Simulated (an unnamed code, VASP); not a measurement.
# Be2Se in VASP and in the unnamed code

```
CELL_PARAMETERS angstrom
0.00000 2.77937 2.77937
2.77937 0.00000 2.77937
2.77937 2.77937 0.00000
ATOMIC_POSITIONS crystal
Be 0.25000 0.25000 0.25000
Be 0.50000 0.50000 0.50000
Se 0.00000 0.00000 0.00000
```

Change from the starting cell: species swapped into the Cu2Se type (F-43m, No. 216).

Alike in both runs: functional PBE; k mesh 14 × 14 × 14; occupations gaussian, width 0.1 eV; no spin polarisation.

The unnamed code relaxed the structure, and its values are those at the end. VASP's run is a single point on that final structure, the one shown.

|  | VASP | unnamed code |
| --- | --- | --- |
| version | VASP 6.6.1 | unnamed code |
| potentials or method | VASP PAW PBE potentials, release 64 (Be, Se) | scalar-relativistic, plane waves, PAW |
| plane-wave cutoff (eV) | 520 | 420 |
| valence electrons in the cell | 10 | 20 |

```csv
,VASP,unnamed code,unnamed code less VASP
gap on the k mesh at the Fermi level (eV),none,none,-
pressure (GPa),0.1,0.0,-0.07
```

A gap of «none» marks a metal or a gap that the smearing closes. VASP's potentials hold 10 valence electrons a cell and the unnamed code's 20, so a difference there can come from the potentials and not from the codes.

How long it took:

- unnamed code: 9.7 s of wall time on 1 thread of an AMD EPYC 7R43 (Zen 3), started by `dft run input.yaml --threads 1 --pin off --max-ram 2560MiB --backend cpu --events-out ev --progress --plain --runs-dir out`.

Each run was timed once on a shared host, so it is rough. The unnamed code's time covers its whole relaxation, of 2 steps. The unnamed code was a development build.
